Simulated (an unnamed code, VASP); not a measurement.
## Two plane-wave programs on Co

```xyz
2
Lattice="2.5074 0.0000 0.0000 -1.2537 2.1715 0.0000 0.0000 0.0000 4.0699" Properties=species:S:1:pos:R:3 pbc="T T T"
Co    0.0000    1.4476    1.0175
Co    1.2537    0.7238    3.0524
```

Alike in both runs: task electric field gradients; functional PBE; k mesh 20 × 20 × 12; occupations gaussian, width 0.05 eV; collinear spin.

|  | VASP | unnamed code |
| --- | --- | --- |
| version | VASP 6.6.1 | unnamed code |
| potentials or method | VASP PAW PBE potentials, release 64 (Co) | scalar-relativistic, plane waves, PAW |
| plane-wave cutoff (eV) | 520 | 420 |
| valence electrons in the cell | 18 | 34 |

```tsv
	VASP	unnamed code	unnamed code less VASP
gap on the k mesh at the Fermi level (eV)	none	none	-
pressure (GPa)	-4.9	-4.3	+0.61
traceless stress, the component that is largest in VASP (GPa)	-0.82	-0.71	+0.110
net moment per atom (μB)	1.61	1.62	+0.007
size of the moment on the site where the two differ most (μB)	1.64	1.70	+0.061
size of Vzz on the site where it differs most (V/Å²)	2.5	2.3	-0.19
```

Site moments also hang on the region over which each program counts them. A gap of «none» marks a metal or a gap that the smearing closes. VASP's potentials hold 18 valence electrons a cell and the unnamed code's 34, so a difference there can come from the potentials and not from the codes.

Run times:

- unnamed code: 28 s of wall time on 1 thread of an Intel Xeon Platinum 8488C (Sapphire Rapids), started by `dft run input.yaml --threads 1 --pin off --max-ram 2560MiB --backend cpu --events-out ev --progress --plain --runs-dir out`.

Each time is that of a single run on a shared host, so it is rough. A time includes anything else that the run computed. The unnamed code was a development build. These times show the scale of the cost.
